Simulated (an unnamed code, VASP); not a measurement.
# One calculation of P, two programs

```
P
1.0
     3.32252    0.00000    0.00000
     0.00000   10.19152    0.00000
     0.00000    0.00000    3.91685
P
8
Direct
  0.00000 0.89175 0.93915
  0.50000 0.89175 0.56085
  0.50000 0.60825 0.06085
  0.00000 0.60825 0.43915
  0.50000 0.39175 0.93915
  0.00000 0.39175 0.56085
  0.00000 0.10825 0.06085
  0.50000 0.10825 0.43915
```

Change from the starting cell: strain along c alone, the other axes held, atoms relaxed: -6.0 %.

Alike in both runs: functional PBE; dispersion D3(BJ); k mesh 10 × 4 × 8; occupations gaussian, width 0.1 eV; no spin polarisation.

The unnamed code relaxed the structure, and its values are those at the end. VASP's run is a single point on that final structure, the one shown.

```csv
,VASP,unnamed code
version,VASP 6.6.1,unnamed code
potentials or method,"VASP PAW PBE potentials, release 64 (P)","scalar-relativistic, plane waves, PAW"
plane-wave cutoff (eV),520,420
valence electrons in the cell,40,40
```

|  | VASP | unnamed code | unnamed code less VASP |
| --- | --- | --- | --- |
| gap on the k mesh at the Fermi level (eV) | none | none | - |
| pressure (GPa) | 1.2 | 1.5 | +0.35 |
| rms of the force components (eV/Å) | 0.037 | 0.002 | -0.0346 |

A gap of «none» marks a metal or a gap that the smearing closes. The unnamed code's warnings: stress scf threshold loose.

Time and hardware:

|  | unnamed code | VASP |
| --- | --- | --- |
| wall time | 162 s | not given |
| run on | 1 thread | 1 core |
| processor | Arm Neoverse N1 | virtual AMD Turin |
| launch command | `dft run input.yaml --threads 1 --pin off --max-ram 2560MiB --backend cpu --events-out ev --progress --plain --runs-dir out` | `mpirun -np 1 vasp_std > vasp.out` |

Each run was timed once on a shared host, so it is rough. The unnamed code's time covers its whole relaxation, of 4 steps. The unnamed code was a development build.
